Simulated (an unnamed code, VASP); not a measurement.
W2O3 in VASP and in the unnamed code

File POSCAR:

```
W2O3
1.0
    2.5334891100      4.3881311800      0.0000000000
   -2.5334891100      4.3881311800      0.0000000000
    0.0000000000     -2.9254207800      4.6369647500
W O
4 6
Direct
    0.3472000000      0.3472000000      0.0416000000
    0.1528000000      0.1528000000      0.4584000000
    0.6528000000      0.6528000000      0.9584000000
    0.8472000000      0.8472000000      0.5416000000
    0.5586000000      0.9414000000      0.7500000000
    0.2500000000      0.5586000000      0.7500000000
    0.9414000000      0.2500000000      0.7500000000
    0.4414000000      0.0586000000      0.2500000000
    0.7500000000      0.4414000000      0.2500000000
    0.0586000000      0.7500000000      0.2500000000
```

The input INCAR.step1:

```
SYSTEM = W2O3
PREC = Accurate
ENCUT = 520
ISMEAR = -1
SIGMA = 0.1
LREAL = .FALSE.
LASPH = .TRUE.
NELM = 60
NBANDS = 57
GGA = PE
ALGO = Normal
EDIFF = 1E-4
LWAVE = .TRUE.
LCHARG = .FALSE.
```

Contents of INCAR.step2:

```
SYSTEM = W2O3
PREC = Accurate
ENCUT = 520
EDIFF = 1E-7
ISMEAR = -1
SIGMA = 0.1
LREAL = .FALSE.
LASPH = .TRUE.
NELM = 60
ALGO = Normal
ISIF = 2
LWAVE = .FALSE.
LCHARG = .TRUE.
METAGGA = R2SCAN
LMIXTAU = .TRUE.
LELF = .TRUE.
LVHAR = .TRUE.
NBANDS = 57
ISTART = 1
```

KPOINTS

```
regular mesh
0
G
  7 7 7
  0 0 0
```

Input for the unnamed code:

```yaml
crystal:
  lattice:
    - [2.53348911, 4.38813118, 0.0]
    - [-2.53348911, 4.38813118, 0.0]
    - [0.0, -2.92542078, 4.63696475]
  atoms:
    - { symbol: W, position: [0.3472, 0.3472, 0.0416] }
    - { symbol: W, position: [0.1528, 0.1528, 0.4584] }
    - { symbol: W, position: [0.6528, 0.6528, 0.9584] }
    - { symbol: W, position: [0.8472, 0.8472, 0.5416] }
    - { symbol: O, position: [0.5586, 0.9414, 0.75] }
    - { symbol: O, position: [0.25, 0.5586, 0.75] }
    - { symbol: O, position: [0.9414, 0.25, 0.75] }
    - { symbol: O, position: [0.4414, 0.0586, 0.25] }
    - { symbol: O, position: [0.75, 0.4414, 0.25] }
    - { symbol: O, position: [0.0586, 0.75, 0.25] }
  symmetry: { tolerance: 0.0003 }
kpoints:
  mp_grid: { grid: [7, 7, 7], shift: [0, 0, 0] }
  band_path:
    path:
      - [0.0, 0.0, 0.0]
      - [0.0, 0.0, 0.5]
      - [0.26699601, -0.26699601, 0.5]
      - [0.26699601, -0.46600797, 0.23300399]
      - [0.5, 0.0, 0.0]
      - [0.0, 0.0, 0.0]
      - [0.36650199, -0.36650199, 0.0]
      - [0.26699601, -0.36650199, 0.36650199]
      - [0.0, -0.5, 0.5]
      - [0.0, 0.0, 0.0]
    npoints: 6
magnetization:
  spin_polarized: false
scf:
  occupations: { method: fermi_dirac }
  lower_state_search: "off"
  max_iter: 200
hamiltonian:
  pseudopotentials: { kind: paw }
  xc: r2scan
basis:
  ecutwfc: 500
  fft_grid_basis: typed
output:
  forces: true
  stress: true
  eigenvalues: true
  bader: true
  populations: true
  elf: true
  write_potential: true
  volumetric_format: npy
  dos:
    e_range: [-12, 8]
    de: 0.05
    projected: { site_lists: { O: [O], W: [W] } }
checkpoint:
  read: saved_state
```

Alike in both runs: task single point; functional r2SCAN; k mesh 7 × 7 × 7; no spin polarisation.

|  | VASP | unnamed code |
| --- | --- | --- |
| version | VASP 6.6.1 | unnamed code |
| potentials or method | VASP PAW PBE potentials, release 64 (W_sv, O) | PAW plane waves |
| plane-wave cutoff (eV) | 520 | 500 |
| occupations | fermi-dirac, width 0.1 eV | fermi-dirac |
| valence electrons in the cell | 92 | 92 |

```tsv
	VASP	unnamed code	unnamed code less VASP
rms of the force components (eV/Å)	1.197	1.203	+0.0062
```

VASP's potentials were made for PBE, not for r2SCAN. Atom by atom the forces differ by 0.047 eV/Å (rms over components). The unnamed code's warnings: structure snapped to symmetry.

Spin-orbit coupling is off throughout.
